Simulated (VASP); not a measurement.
The system is ZnSe.

```
Zn Se
1.0
     0.00000    2.83242    2.83242
     2.83242    0.00000    2.83242
     2.83242    2.83242    0.00000
Zn Se
1 1
Direct
  0.00000 0.00000 0.00000
  0.25000 0.25000 0.25000
```

Program: VASP 6.6.1. Alike in all runs: task single point; no spin polarisation; cell as given; cutoff (eV) 500; smearing gaussian 0.01 eV.

Problem. Order these runs on this cell by their pressure, lowest first.
A. level LDA; potentials or basis VASP PAW LDA potentials, release 64 (Zn, Se); k mesh 4 × 4 × 4
B. level PBEsol; potentials or basis VASP PAW PBE potentials, release 64 (Zn, Se); k mesh 4 × 4 × 4
C. level LDA; potentials or basis VASP PAW LDA potentials, release 64 (Zn, Se); k mesh 2 × 2 × 2

Solution. A (-2.7 GPa), B (-0.4 GPa), C (2.8 GPa).

Caveats: all runs use coarse meshes; the PAW data sets were made with another functional, which shifts forces and pressure a little (at least some runs).

Wall times with 2 atoms in the input: LDA single point (2 runs), 3.6 to 6.8 s each; PBEsol single point, 8.9 s. They ran on one MPI rank of Intel Xeon Platinum 8259CL (Skylake/Cascade Lake). This isn't a like-for-like benchmark. The hosts were shared, so the times are rough.
